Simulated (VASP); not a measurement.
# Sb (Pm-3m) in VASP: elastic constants with PBEsol

Aim: the elastic constants of Sb with PBEsol.

Everything below comes from runs of VASP 6.6.1. Logs are shortened: lines on timing, memory, paths and dates and some standing lists are left out, and cuts for length are marked.

### Step 1. The cell of the first run

Symmetry: Pm-3m, No. 221, cubic system. The conventional cell has a = 3.063 Å, b = 3.063 Å, c = 3.063 Å, α = 90.00°, β = 90.00°, γ = 90.00°. Within 4.0 Å of Sb (site symmetry m-3m) lie 6 Sb at 3.06 Å.

### Step 2. Elastic constants, PBEsol

Input file INCAR:

```
SYSTEM = Sb
  PREC = Accurate
  ENCUT = 600
  EDIFF = 1E-8
  ISMEAR = -1
  SIGMA = 0.15
  LREAL = .False.
  LASPH = .True.
  NELM = 80
  ALGO = Normal
  ISIF = 3
  LWAVE = .False.
  LCHARG = .True.
  GGA = PS
  IBRION = 6
  NFREE = 2
  POTIM = 0.015
  NSW = 1
```

Input file KPOINTS:

```
regular mesh
0
Gamma
  14 14 14
  0 0 0
```

Input file POSCAR:

```
Sb
1.0
    3.0629207762      0.0000000000      0.0000000000
    0.0000000000      3.0629207762      0.0000000000
    0.0000000000      0.0000000000      3.0629207762
Sb
1
Direct
    0.0000000000      0.0000000000      0.0000000000
```

Potentials or basis: VASP PAW PBE potentials, release 64 (Sb).

On the command line:

```bash
> cat potpaw_PBE.64/Sb/POTCAR > POTCAR
> mpirun -np 1 vasp_std > vasp.out
```

OUTCAR:

```text
SYSTEM = Sb
   PREC = Accurate
   ENCUT = 600
   EDIFF = 1E-8
   ISMEAR = -1
   LREAL = .False.
   LASPH = .True.
   NELM = 80
   ISIF = 3
   GGA = PS
   IBRION = 6
   NFREE = 2
   POTIM = 0.015
   NSW = 1

 ion  position               nearest neighbor table
   1  0.000  0.000  0.000-

  LATTYP: Found a simple cubic cell.
 ALAT       =     3.0629207762

  Lattice vectors:

 A1 = (   3.0629207762,   0.0000000000,   0.0000000000)
 A2 = (   0.0000000000,   3.0629207762,   0.0000000000)
 A3 = (   0.0000000000,   0.0000000000,   3.0629207762)

Analysis of symmetry for initial positions (statically):
=====================================================================
 Subroutine PRICEL returns:
 Original cell was already a primitive cell.

 Routine SETGRP: Setting up the symmetry group for a
 simple cubic supercell.

 Subroutine GETGRP returns: Found 48 space group operations
 (whereof 48 operations were pure point group operations)
 out of a pool of 48 trial point group operations.

The static configuration has the point symmetry O_h .

Analysis of symmetry for dynamics (positions and initial velocities):
=====================================================================
 Subroutine PRICEL returns:
 Original cell was already a primitive cell.

 Routine SETGRP: Setting up the symmetry group for a
 simple cubic supercell.

 Subroutine GETGRP returns: Found 48 space group operations
 (whereof 48 operations were pure point group operations)
 out of a pool of 48 trial point group operations.

The dynamic configuration has the point symmetry O_h .

 Subroutine INISYM returns: Found 48 space group operations
 (whereof 48 operations are pure point group operations),
 and found     1 'primitive' translations

----------------------------------------------------------------------------------------

                                     Primitive cell

  volume of cell :      28.7347

  direct lattice vectors                    reciprocal lattice vectors
     3.062920776  0.000000000  0.000000000     0.326485754  0.000000000  0.000000000
     0.000000000  3.062920776  0.000000000     0.000000000  0.326485754  0.000000000
     0.000000000  0.000000000  3.062920776     0.000000000  0.000000000  0.326485754

  length of vectors
     3.062920776  3.062920776  3.062920776     0.326485754  0.326485754  0.326485754

  position of ions in fractional coordinates (direct lattice)
     0.000000000  0.000000000  0.000000000

  ion indices of the primitive-cell ions
   primitive index   ion index
                 1           1

----------------------------------------------------------------------------------------

 KPOINTS: regular mesh

Automatic generation of k-mesh.
 Grid dimensions read from file:
 generate k-points for:   14   14   14

 Generating k-lattice:

  Cartesian coordinates                     Fractional coordinates (reciprocal lattice)
     0.023320411  0.000000000  0.000000000     0.071428571  0.000000000  0.000000000
     0.000000000  0.023320411  0.000000000     0.000000000  0.071428571  0.000000000
     0.000000000  0.000000000  0.023320411     0.000000000  0.000000000  0.071428571

  Length of vectors
     0.023320411  0.023320411  0.023320411

  Shift w.r.t. Gamma in fractional coordinates (k-lattice)
     0.000000000  0.000000000  0.000000000

 Subroutine IBZKPT returns following result:
 ===========================================

 Found    120 irreducible k-points:

 Following reciprocal coordinates:
            Coordinates               Weight
  0.000000  0.000000  0.000000      1.000000
  0.071429  0.000000  0.000000      6.000000
  0.142857  0.000000  0.000000      6.000000
  0.214286  0.000000  0.000000      6.000000
  0.285714  0.000000  0.000000      6.000000
  0.357143  0.000000  0.000000      6.000000
[... 16 lines left out ...]
  0.285714  0.214286  0.000000     24.000000
  0.357143  0.214286  0.000000     24.000000
 [... further k-points ...]
   k-points           NKPTS =    120   k-points in BZ     NKDIM =    120   number of bands    NBANDS=      6
   number of dos      NEDOS =    301   number of ions     NIONS =      1
   total plane-waves  NPLWV =  13824
   dimension x,y,z NGX =    24 NGY =   24 NGZ =   24
   dimension x,y,z NGXF=    48 NGYF=   48 NGZF=   48
   ions per type =               1
   NGX,Y,Z   is equivalent  to a cutoff of  13.03, 13.03, 13.03 a.u.
   NGXF,Y,Z  is equivalent  to a cutoff of  26.05, 26.05, 26.05 a.u.
 SYSTEM =  Sb
   PREC   = accura    normal or accurate (medium, high low for compatibility)
   ISTART =      0    job   : 0-new  1-cont  2-samecut
   ICHARG =      2    charge: 1-file 2-atom 10-const
   ISPIN  =      1    spin polarized calculation?
   LNONCOLLINEAR =      F non collinear calculations
   LSORBIT =      F    spin-orbit coupling
   LASPH  =      T    aspherical Exc in radial PAW
   ENCUT  =  600.0 eV  44.10 Ry    6.64 a.u.   6.12  6.12  6.12*2*pi/ulx,y,z
   NELM   =     80;   NELMIN=  2; NELMDL= -5     # of ELM steps
   EDIFF  = 0.1E-07   stopping-criterion for ELM
   LREAL  =      F    real-space projection
   EDIFFG = 0.1E-06   stopping-criterion for IOM
   NSW    =     49    number of steps for IOM
   IBRION =      6    ionic relax: 0-MD 1-quasi-New 2-CG
   NFREE  =      2    steps in history (QN), initial steepest desc. (CG)
   ISIF   =      3    stress and relaxation
   ISYM   =      2    0-nonsym 1-usesym 2-fastsym
   POTIM  = 0.0150    time-step for ionic-motion
   TEBEG  =    0.0;   TEEND  =   0.0 temperature during run
   PSTRESS=    0.0 pullay stress
   NELECT =       5.0000    total number of electrons
   NUPDOWN=      -1.0000    fix difference up-down
   EMIN   =  10.00;   EMAX   =-10.00  energy-range for DOS
   EFERMI =   0.00;   METHOD = LEGACY
   ISMEAR =    -1;   SIGMA  =   0.15  broadening in eV -4-tet -1-fermi 0-gaus
   EFERMI_NEDOS =   21; number of points for ismear=-14 and -15
   IALGO  =     38    algorithm
   IMIX   =      4    mixing-type and parameters
     AMIX     =   0.40;   BMIX     =  1.00
     AMIX_MAG =   1.60;   BMIX_MAG =  1.00
  volume/ion in A,a.u.               =      28.73       193.91
  Fermi-wavevector in a.u.,A,eV,Ry     =   0.913964  1.727141 11.365356  0.835330
  Thomas-Fermi vector in A             =   2.038536
   LORBIT       =      0    0 simple, 1 ext, 2 COOP (PROOUT), +10 PAW based schemes
   GGA     = PS    functional components
   LHFCALC =     F    Hartree Fock is set to
   AEXX    =    0.0000 exact exchange contribution
   IVDW    =     0    specifies the selected vdW correction
   LEPSILON=     F    determine dielectric tensor
   LRPA    =     F    only Hartree local field effects (RPA)
 finite differences with symmetry
 non-spin polarized calculation
  energy-cutoff  :      600.00
  volume of cell :       28.73
 maximum number of plane-waves:       984
   NGX = 13   NGY = 13   NGZ = 13

--------------------------------------- Ionic step        1  -------------------------------------------

 number of electron       4.9999999 magnetization

 Free energy of the ion-electron system (eV)
  ---------------------------------------------------
  ext. energy  EPLUGINS =         0.00000000
  ---------------------------------------------------
  free energy    TOTEN  =        -4.55604532 eV

  energy without entropy =       -4.51996026  energy(sigma->0) =       -4.53800279

------------------------ aborting loop because EDIFF is reached ----------------------------------------

  FORCE on cell =-STRESS in cart. coord.  units (eV):
  Direction    XX          YY          ZZ          XY          YZ          ZX
  --------------------------------------------------------------------------------------
  -------------------------------------------------------------------------------------
  Total        0.0198014      0.0198014      0.0198014     -0.0000000      0.0000000     -0.0000000
  in kB        1.1040757      1.1040757      1.1040757     -0.0000000      0.0000000     -0.0000000
  external PRESSURE =       1.1040757 kB  Pullay stress =       0.0000000 kB
[... 86 lines left out ...]
  FREE ENERGIE OF THE ION-ELECTRON SYSTEM (eV)
  ---------------------------------------------------
  free  energy   TOTEN  =        -4.5521737504 eV

  energy  without entropy=       -4.5166158003  energy(sigma->0) =       -4.53439478

[... ionic steps 4 to 12 ...]

--------------------------------------- Ionic step       13  -------------------------------------------

 number of electron       4.9999999 magnetization

------------------------ aborting loop because EDIFF is reached ----------------------------------------
[... 65 lines left out ...]
--------------------------------------- Ionic step       15  -------------------------------------------

 number of electron       4.9999999 magnetization

 Free energy of the ion-electron system (eV)
  ---------------------------------------------------
  ext. energy  EPLUGINS =         0.00000000
  ---------------------------------------------------
  free energy    TOTEN  =        -4.55604543 eV

  energy without entropy =       -4.51996036  energy(sigma->0) =       -4.53800289

 E-fermi :   7.4242     XC(G=0):  -9.9111

 val. band max:        7.3985832514   @ k =   0.2857   0.2143   0.0000
 cond. band min:       7.4524693146   @ k =   0.5000   0.2857   0.2143
 fundamental gap:      0.0538860632
 Fermi energy:         7.4242009960

 k-point     1 :       0.0000    0.0000    0.0000
  band No.  band energies     occupation
      1      -5.2288      2.00000
      2      10.8218      0.00000
      3      10.8218      0.00000
      4      10.8218      0.00000
      5      14.4548      0.00000
      6      14.4548      0.00000
[... 199 lines left out ...]
 k-point    24 :       0.3571    0.2143    0.0000
  band No.  band energies     occupation
      1      -2.7760      2.00000
      2       3.7508      2.00000
      3       7.9121      0.07446
      4      13.0802      0.00000
      5      14.5247      0.00000
      6      17.1083      0.00000

 [... further k-points ...]
[... 5 lines left out ...]
  --------------------------------------------------------------------------------------
  -------------------------------------------------------------------------------------
  Total        0.0197946      0.0197946      0.0197946     -0.0000000     -0.0000000      0.0000000
  in kB        1.1036970      1.1036970      1.1036970     -0.0000000     -0.0000000      0.0000000
  external PRESSURE =       1.1036970 kB  Pullay stress =       0.0000000 kB
[... 16 lines left out ...]
  FREE ENERGIE OF THE ION-ELECTRON SYSTEM (eV)
  ---------------------------------------------------
  free  energy   TOTEN  =        -4.5560454253 eV

  energy  without entropy=       -4.5199603642  energy(sigma->0) =       -4.53800289

 INTERNAL STRAIN TENSORS FROM STRAINED CELLS
 ============================================

 INTERNAL STRAIN TENSOR FOR ION    1 for displacements in x,y,z  (eV/Angst):
          X           Y           Z          XY          YZ          ZX
  --------------------------------------------------------------------------------
  x     0.00000     0.00000     0.00000     0.00000     0.00000     0.00000
  y     0.00000     0.00000     0.00000     0.00000     0.00000     0.00000
  z     0.00000     0.00000     0.00000     0.00000     0.00000     0.00000

 INTERNAL STRAIN TENSORS FROM DISPLACED ATOMS
 ============================================

 INTERNAL STRAIN TENSOR FOR ION    1 for displacements in x,y,z  (eV/Angst):
          X           Y           Z          XY          YZ          ZX
  --------------------------------------------------------------------------------
  x     0.00000     0.00000     0.00000     0.00000     0.00000     0.00000
  y     0.00000     0.00000     0.00000     0.00000     0.00000     0.00000
  z     0.00000     0.00000     0.00000     0.00000     0.00000     0.00000

 Eigenvectors and eigenvalues of the dynamical matrix
 ----------------------------------------------------

   1 f  =    0.000000 THz     0.000000 2PiTHz    0.000000 cm-1     0.000000 meV
             X         Y         Z           dx          dy          dz
      0.000000  0.000000  0.000000     0.995893    0.090536    0.000000

   2 f  =    0.000000 THz     0.000000 2PiTHz    0.000000 cm-1     0.000000 meV
             X         Y         Z           dx          dy          dz
      0.000000  0.000000  0.000000     0.000000    0.000000    1.000000

   3 f  =    0.000000 THz     0.000000 2PiTHz    0.000000 cm-1     0.000000 meV
             X         Y         Z           dx          dy          dz
      0.000000  0.000000  0.000000     0.090536   -0.995893    0.000000

--------------------------------------------------------------------------------------------------------

 ELASTIC MODULI CONTR FROM IONIC RELAXATION (kBar)
 Direction    XX          YY          ZZ          XY          YZ          ZX
 --------------------------------------------------------------------------------
 XX           0.0000      0.0000      0.0000      0.0000      0.0000      0.0000
 YY           0.0000      0.0000      0.0000      0.0000      0.0000      0.0000
 ZZ           0.0000      0.0000      0.0000      0.0000      0.0000      0.0000
 XY           0.0000      0.0000      0.0000      0.0000      0.0000      0.0000
 YZ           0.0000      0.0000      0.0000      0.0000      0.0000      0.0000
 ZX           0.0000      0.0000      0.0000      0.0000      0.0000      0.0000
 --------------------------------------------------------------------------------

 TOTAL ELASTIC MODULI (kBar)
 Direction    XX          YY          ZZ          XY          YZ          ZX
 --------------------------------------------------------------------------------
 XX        1684.5281    105.7407    105.7407     -0.0000      0.0000     -0.0000
 YY         105.7407   1684.5281    105.7407     -0.0000     -0.0000     -0.0000
 ZZ         105.7407    105.7407   1684.5281      0.0000      0.0000     -0.0000
 XY          -0.0000     -0.0000      0.0000     94.1390      0.0000      0.0000
 YZ           0.0000     -0.0000      0.0000      0.0000     94.1390      0.0000
 ZX          -0.0000     -0.0000     -0.0000      0.0000      0.0000     94.1390
 --------------------------------------------------------------------------------
```

Wall time 10 min (1 thread of AMD EPYC 7R43 (Zen 3), shared host); peak memory 0.37 GiB.

Results:

```
Elastic constants C11, C12, C44 : 169, 11, 9 GPa
Voigt bulk modulus              : 63 GPa
```

Elastic tensor in Voigt notation (GPa, in the Cartesian axes of the cell as first typed):
```
169  11  11   0   0   0
 11 169  11   0   0   0
 11  11 169   0   0   0
  0   0   0   9   0   0
  0   0   0   0   9   0
  0   0   0   0   0   9
```

Clamped-ion elastic tensor (GPa):
```
169  11  11   0   0   0
 11 169  11   0   0   0
 11  11 169   0   0   0
  0   0   0   9   0   0
  0   0   0   0   9   0
  0   0   0   0   0   9
```

Note on the elastic constants: the cell is under a pressure of 0.11 GPa, the mean of the first three numbers on the first "in kB" line of OUTCAR. By convention, VASP's IBRION = 6 tables give the curvature of the energy in logarithmic strain, while the moduli and stability follow from the slopes of stress against strain. In a stressed cell the two differ by the pressure in the nine constants of the upper-left block (C11, C12, …, C33). So 0.11 GPa was added to those nine, and the others, such as C44, are unchanged. That makes C11 169 GPa in place of 168. The table in the OUTCAR excerpt is as VASP printed it.

Caveat: the PAW data sets were made with another functional, which shifts forces and pressure a little; spin-orbit coupling is left out, which moves the levels of the heavy elements.
